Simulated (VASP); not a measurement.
# MoS2 (v_hb.a) in VASP: single point with PBEsol+D4

Aim: the single point of MoS2 (v_hb.a) with PBEsol+D4.

Everything below comes from runs of VASP 6.6.1. Logs are shortened: lines on timing, memory, paths and dates and some standing lists are left out, and cuts for length are marked.

### 1 The cell of the first run

The cell holds a slab with vacuum, 3 atoms: a = 3.185 Å, b = 3.185 Å, c = 24.520 Å, α = 90.00°, β = 90.00°, γ = 120.00°.

### 2 Single point, PBEsol+D4

INCAR

```
SYSTEM = MoS2
ALGO     = Normal         ! electronic algorithm
DIPOL    = 0.5 0.5 0.377
EDIFF    = 1E-6           ! SCF threshold, eV
ENCUT    = 400            ! plane-wave cutoff, eV
GGA      = PS             ! functional
GGA_COMPAT= .False.      
IDIPOL   = 3            
ISIF     = 2              ! what is computed and relaxed
ISMEAR   = 0              ! smearing method
IVDW     = 13             ! dispersion correction
LASPH    = .True.         ! aspherical terms in the spheres
LCHARG   = .False.        ! write CHGCAR
LDIPOL   = .True.       
LREAL    = .False.        ! projectors in reciprocal space
LWAVE    = .False.        ! write WAVECAR
NBANDS   = 20             ! bands
NELM     = 120            ! most SCF steps
NELMDL   = -8           
PREC     = Accurate       ! precision mode
SIGMA    = 0.04           ! smearing width, eV
```

KPOINTS

```
k-points
0
Gamma
  12 12 1
  0 0 0
```

POSCAR

```
MoS2
1.0
    3.1854282799      0.0000000000      0.0000000000
   -1.5927141399      2.7586618123      0.0000000000
    0.0000000000      0.0000000000     24.5200000000
S Mo
2 1
Direct
    0.6666666667      0.3333333333      0.3142977778
    0.6666666667      0.3333333333      0.4399372517
    0.3333333333      0.6666666667      0.3771019986
```

Potentials or basis: VASP PAW PBE potentials, release 64 (S, Mo_sv).

Run with:

```bash
cat potpaw_PBE.64/S/POTCAR potpaw_PBE.64/Mo_sv/POTCAR > POTCAR
mpirun -np 1 vasp_std > vasp.out
```

OUTCAR:

```text
SYSTEM = MoS2
   EDIFF = 1E-6
   ENCUT = 400
   GGA = PS
   ISIF = 2
   ISMEAR = 0
   IVDW = 13
   LASPH = .True.
   LREAL = .False.
   NELM = 120
   NELMDL = -8
   PREC = Accurate

 ion  position               nearest neighbor table
   1  0.667  0.333  0.314-   3 2.40   3 2.40   3 2.40
   2  0.667  0.333  0.440-   3 2.40   3 2.40   3 2.40
   3  0.333  0.667  0.377-   1 2.40   1 2.40   1 2.40   2 2.40   2 2.40   2 2.40

  LATTYP: Found a hexagonal cell.
 ALAT       =     3.1854282799
 C/A-ratio  =     7.6975520544

  Lattice vectors:

 A1 = (   3.1854282799,   0.0000000000,   0.0000000000)
 A2 = (  -1.5927141399,   2.7586618123,   0.0000000000)
 A3 = (   0.0000000000,   0.0000000000,  24.5200000000)

Analysis of symmetry for initial positions (statically):
=====================================================================
 Subroutine PRICEL returns:
 Original cell was already a primitive cell.

 Routine SETGRP: Setting up the symmetry group for a
 hexagonal supercell.

 Subroutine GETGRP returns: Found  6 space group operations
 (whereof  6 operations were pure point group operations)
 out of a pool of 24 trial point group operations.

The static configuration has the point symmetry C_3v.

Analysis of symmetry for dynamics (positions and initial velocities):
=====================================================================
 Subroutine PRICEL returns:
 Original cell was already a primitive cell.

 Routine SETGRP: Setting up the symmetry group for a
 hexagonal supercell.

 Subroutine GETGRP returns: Found  6 space group operations
 (whereof  6 operations were pure point group operations)
 out of a pool of 24 trial point group operations.

The dynamic configuration has the point symmetry C_3v.

 Subroutine INISYM returns: Found  6 space group operations
 (whereof  6 operations are pure point group operations),
 and found     1 'primitive' translations

----------------------------------------------------------------------------------------

                                     Primitive cell

  volume of cell :     215.4700

  direct lattice vectors                    reciprocal lattice vectors
     3.185428280  0.000000000  0.000000000     0.313929529  0.181247298  0.000000000
    -1.592714140  2.758661812  0.000000000     0.000000000  0.362494596  0.000000000
     0.000000000  0.000000000 24.520000000     0.000000000  0.000000000  0.040783034

  length of vectors
     3.185428280  3.185428280 24.520000000     0.362494596  0.362494596  0.040783034

  position of ions in fractional coordinates (direct lattice)
     0.666666667  0.333333333  0.314297778
     0.666666667  0.333333333  0.439937252
     0.333333333  0.666666667  0.377101999

  ion indices of the primitive-cell ions
   primitive index   ion index
                 1           1
                 2           2
                 3           3

----------------------------------------------------------------------------------------

 KPOINTS: k-points

Automatic generation of k-mesh.
 Grid dimensions read from file:
 generate k-points for:   12   12    1

 Generating k-lattice:

  Cartesian coordinates                     Fractional coordinates (reciprocal lattice)
     0.026160794  0.015103942  0.000000000     0.083333333  0.000000000  0.000000000
     0.000000000  0.030207883  0.000000000     0.000000000  0.083333333  0.000000000
     0.000000000  0.000000000  0.040783034     0.000000000  0.000000000  1.000000000

  Length of vectors
     0.030207883  0.030207883  0.040783034

  Shift w.r.t. Gamma in fractional coordinates (k-lattice)
     0.000000000  0.000000000  0.000000000

 Subroutine IBZKPT returns following result:
 ===========================================

 Found     19 irreducible k-points:

 Following reciprocal coordinates:
            Coordinates               Weight
  0.000000  0.000000  0.000000      1.000000
  0.083333  0.000000  0.000000      6.000000
  0.166667  0.000000  0.000000      6.000000
  0.250000  0.000000  0.000000      6.000000
  0.333333  0.000000  0.000000      6.000000
  0.416667  0.000000  0.000000      6.000000
[... 11 lines left out ...]
  0.333333  0.250000  0.000000     12.000000
  0.333333  0.333333  0.000000      2.000000
   k-points           NKPTS =     19   k-points in BZ     NKDIM =     19   number of bands    NBANDS=     20
   number of dos      NEDOS =    301   number of ions     NIONS =      3
   total plane-waves  NPLWV =  92160
   dimension x,y,z NGX =    24 NGY =   24 NGZ =  160
   dimension x,y,z NGXF=    48 NGYF=   48 NGZF=  320
   ions per type =               2   1
   NGX,Y,Z   is equivalent  to a cutoff of  12.53, 12.53, 10.85 a.u.
   NGXF,Y,Z  is equivalent  to a cutoff of  25.05, 25.05, 21.70 a.u.
 SYSTEM =  MoS2
   PREC   = accura    normal or accurate (medium, high low for compatibility)
   ISTART =      0    job   : 0-new  1-cont  2-samecut
   ICHARG =      2    charge: 1-file 2-atom 10-const
   ISPIN  =      1    spin polarized calculation?
   LNONCOLLINEAR =      F non collinear calculations
   LSORBIT =      F    spin-orbit coupling
   LASPH  =      T    aspherical Exc in radial PAW
   ENCUT  =  400.0 eV  29.40 Ry    5.42 a.u.   5.19  5.19 39.99*2*pi/ulx,y,z
   NELM   =    120;   NELMIN=  2; NELMDL= -8     # of ELM steps
   EDIFF  = 0.1E-05   stopping-criterion for ELM
   LREAL  =      F    real-space projection
[... 7 lines left out ...]
   TEBEG  =    0.0;   TEEND  =   0.0 temperature during run
   PSTRESS=    0.0 pullay stress
   NELECT =      26.0000    total number of electrons
   NUPDOWN=      -1.0000    fix difference up-down
   EMIN   =  10.00;   EMAX   =-10.00  energy-range for DOS
   EFERMI =   0.00;   METHOD = LEGACY
   ISMEAR =     0;   SIGMA  =   0.04  broadening in eV -4-tet -1-fermi 0-gaus
   EFERMI_NEDOS =   21; number of points for ismear=-14 and -15
   IALGO  =     38    algorithm
   IMIX   =      4    mixing-type and parameters
     AMIX     =   0.40;   BMIX     =  1.00
     AMIX_MAG =   1.60;   BMIX_MAG =  1.00
  volume/ion in A,a.u.               =      71.82       484.69
  Fermi-wavevector in a.u.,A,eV,Ry     =   0.808979  1.528748  8.904283  0.654446
  Thomas-Fermi vector in A             =   1.917884
   LORBIT       =      0    0 simple, 1 ext, 2 COOP (PROOUT), +10 PAW based schemes
   GGA     = PS    functional components
   LHFCALC =     F    Hartree Fock is set to
   AEXX    =    0.0000 exact exchange contribution
   IVDW    =    13    specifies the selected vdW correction
   LEPSILON=     F    determine dielectric tensor
   LRPA    =     F    only Hartree local field effects (RPA)
 non-spin polarized calculation
 Gauss-broadening in eV      SIGMA  =   0.04
  energy-cutoff  :      400.00
  volume of cell :      215.47
 maximum number of plane-waves:      3940
 NGX is ok and might be reduce to    24
   NGX = 11   NGY = 11   NGZ = 79

 dipolmoment           0.000000      0.000000      0.000011 electrons x Angstroem

 number of electron      25.9999997 magnetization

 dipolmoment           0.000000      0.000000     -0.000030 electrons x Angstroem

 Free energy of the ion-electron system (eV)
  ---------------------------------------------------
  ext. energy  EPLUGINS =         0.00000000
  ---------------------------------------------------
  free energy    TOTEN  =       -23.40485924 eV

  energy without entropy =      -23.40485924  energy(sigma->0) =      -23.40485924

 E-fermi :  -2.4960     XC(G=0):  -3.1253

 val. band max:       -2.7278618023   @ k =   0.0000   0.0000   0.0000
 cond. band min:      -1.2131352043   @ k =   0.3333   0.3333   0.0000
 fundamental gap:      1.5147265980
 Fermi energy:        -2.4960387832

 k-point     1 :       0.0000    0.0000    0.0000
  band No.  band energies     occupation
      1     -63.5576      2.00000
      2     -37.7422      2.00000
      3     -37.5354      2.00000
      4     -37.5354      2.00000
      5     -16.9341      2.00000
      6     -15.5392      2.00000
[... 12 lines left out ...]
     19       2.8938      0.00000
     20       3.2508      0.00000

 k-point     2 :       0.0833    0.0000    0.0000
  band No.  band energies     occupation
      1     -63.5550      2.00000
      2     -37.7372      2.00000
      3     -37.5614      2.00000
      4     -37.5414      2.00000
      5     -16.8303      2.00000
      6     -15.4990      2.00000
[... 12 lines left out ...]
     19       3.0289      0.00000
     20       3.4750      0.00000

 k-point     3 :       0.1667    0.0000    0.0000
  band No.  band energies     occupation
      1     -63.5481      2.00000
      2     -37.7234      2.00000
      3     -37.6321      2.00000
      4     -37.5575      2.00000
      5     -16.5353      2.00000
      6     -15.3848      2.00000
[... 12 lines left out ...]
     19       3.4235      0.00000
     20       3.9069      0.00000

 k-point     4 :       0.2500    0.0000    0.0000
  band No.  band energies     occupation
      1     -63.5386      2.00000
      2     -37.7274      2.00000
      3     -37.7042      2.00000
      4     -37.5794      2.00000
      5     -16.0996      2.00000
      6     -15.2175      2.00000
[... 12 lines left out ...]
     19       4.0421      0.00000
     20       4.5580      0.00000

 k-point     5 :       0.3333    0.0000    0.0000
  band No.  band energies     occupation
      1     -63.5291      2.00000
      2     -37.8213      2.00000
      3     -37.6850      2.00000
      4     -37.6013      2.00000
      5     -15.6123      2.00000
      6     -15.0341      2.00000
[... 12 lines left out ...]
     19       4.7312      0.00000
     20       5.1115      0.00000
[... 238 lines left out ...]
      6     -14.7570      2.00000
[... 12 lines left out ...]
     19       6.3672      0.00000
     20       6.3983      0.00000

 k-point    17 :       0.2500    0.2500    0.0000
  band No.  band energies     occupation
      1     -63.5196      2.00000
      2     -37.8444      2.00000
      3     -37.6947      2.00000
      4     -37.6659      2.00000
      5     -15.0736      2.00000
      6     -14.8057      2.00000
[... 12 lines left out ...]
     19       5.5826      0.00000
     20       5.9108      0.00000

 k-point    18 :       0.3333    0.2500    0.0000
  band No.  band energies     occupation
      1     -63.5161      2.00000
      2     -37.8492      2.00000
      3     -37.7323      2.00000
      4     -37.6588      2.00000
      5     -14.8562      2.00000
      6     -14.7123      2.00000
[... 12 lines left out ...]
     19       5.4240      0.00000
     20       6.5271      0.00000

 k-point    19 :       0.3333    0.3333    0.0000
  band No.  band energies     occupation
      1     -63.5149      2.00000
      2     -37.8216      2.00000
      3     -37.7755      2.00000
      4     -37.6562      2.00000
      5     -14.7779      2.00000
      6     -14.6726      2.00000
[... 12 lines left out ...]
     19       4.8544      0.00000
     20       6.8236      0.00000

------------------------ aborting loop because EDIFF is reached ----------------------------------------

 vacuum level on the upper side and lower side of the slab       (xc-potential included)        -0.014        -0.013

  DFT-D4 for vdW energy calculation

  Edisp (eV):   -0.49702

  FORCE on cell =-STRESS in cart. coord.  units (eV):
  Direction    XX          YY          ZZ          XY          YZ          ZX
  --------------------------------------------------------------------------------------
  -------------------------------------------------------------------------------------
  Total      -1.82158    -1.82158    -0.07590    -0.00000    -0.00000     0.00000
  in kB     -13.54479   -13.54479    -0.56434    -0.00000    -0.00000     0.00000
  external pressure =       -9.22 kB  Pullay stress =        0.00 kB

 VOLUME and BASIS-vectors are now :
 -----------------------------------------------------------------------------
  energy-cutoff  :      400.00
  volume of cell :      215.47
      direct lattice vectors                 reciprocal lattice vectors
     3.185428280  0.000000000  0.000000000     0.313929529  0.181247298  0.000000000
    -1.592714140  2.758661812  0.000000000     0.000000000  0.362494596  0.000000000
     0.000000000  0.000000000 24.520000000     0.000000000  0.000000000  0.040783034

 POSITION                                       TOTAL-FORCE (eV/Angst)
 -----------------------------------------------------------------------------------
      1.59271      0.91955      7.70658         0.000000      0.000000     -0.015206
      1.59271      0.91955     10.78726         0.000000      0.000000      0.003379
     -0.00000      1.83911      9.24654        -0.000000      0.000000      0.011827
 -----------------------------------------------------------------------------------
    total drift:                                0.000000     -0.000000      0.000628

  FREE ENERGIE OF THE ION-ELECTRON SYSTEM (eV)
  ---------------------------------------------------
  free  energy   TOTEN  =       -23.9018814171 eV

  energy  without entropy=      -23.9018814171  energy(sigma->0) =      -23.90188142

 vacuum level on the upper side and lower side of the slab         3.150         3.150
```

Run time: 2.5 min. Hardware: 1 thread of Intel Xeon 8259CL, shared host; peak memory 0.28 GiB.

What came out:

```yaml
Free_energy: -23.9019 eV
Largest_force: 0.015 eV/Å
Band_gap_on_the_k_mesh: 1.51 eV, indirect (least direct gap 1.64 eV)
Dispersion_energy_per_atom: -0.166 eV
```

Forces on the atoms (eV/Å):
```
S    0.000  0.000 -0.015
S    0.000  0.000  0.003
Mo   0.000  0.000  0.012
```

Caveat: the PAW data sets were made with another functional, which shifts forces and pressure a little.
